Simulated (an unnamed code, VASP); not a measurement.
## One calculation of KC18, two programs

```
C K
1.0
     7.39800    0.00000    0.00000
    -3.69900    6.40686    0.00000
     0.00000    0.00000   12.00000
C K
18 1
Direct
  0.99585 0.99719 0.08492
  0.21801 0.10827 0.08258
  0.99627 0.33070 0.08513
  0.21830 0.44208 0.08490
  0.99627 0.66410 0.08514
  0.21830 0.77475 0.08491
  0.32937 0.99691 0.08257
  0.55210 0.10827 0.08256
  0.32938 0.33100 0.08256
  0.55210 0.44236 0.08256
  0.32968 0.66410 0.08515
  0.55181 0.77517 0.08513
  0.66319 0.99720 0.08488
  0.88521 0.10857 0.08514
  0.66347 0.33100 0.08255
  0.88563 0.44208 0.08487
  0.66319 0.66452 0.08487
  0.88521 0.77517 0.08514
  0.44131 0.22002 0.29194
```

Alike in both runs: functional PBE; k mesh 2 × 2 × 1; occupations gaussian, width 0.05 eV; collinear spin.

The unnamed code relaxed the structure, and its values are those at the end. VASP's run is a single point on that final structure, the one shown.

|  | VASP | unnamed code |
| --- | --- | --- |
| version | VASP 6.6.1 | unnamed code |
| potentials or method | VASP PAW PBE potentials, release 64 (C, K_sv) | scalar-relativistic, plane waves, PAW |
| plane-wave cutoff (eV) | 520 | 420 |
| valence electrons in the cell | 81 | 81 |

```tsv
	VASP	unnamed code	unnamed code less VASP
rms of the force components (eV/Å)	0.006	0.002	-0.0045
net moment per atom (μB)	0.00	0.00	0.000
```

The unnamed code's warnings: filled band counts differ across k points, seeded moment not kept.

The k mesh is coarse, so the values compare programs but aren't converged.

Cost of the runs:

|  | unnamed code | VASP |
| --- | --- | --- |
| wall time | 43 s | not given |
| run on | 2 threads | 1 core |
| processor | Arm Neoverse V2 | Intel Xeon Platinum 8488C (Sapphire Rapids) |
| launch command | `dft run input.yaml --threads 2 --pin off --max-ram 5120MiB --backend cpu --events-out ev --progress --plain --runs-dir out` | `mpirun -np 1 vasp_std > vasp.out` |

Each time is that of a single run on a shared host, so it is rough. The unnamed code's time covers its whole relaxation, of 5 steps. The unnamed code was a development build.
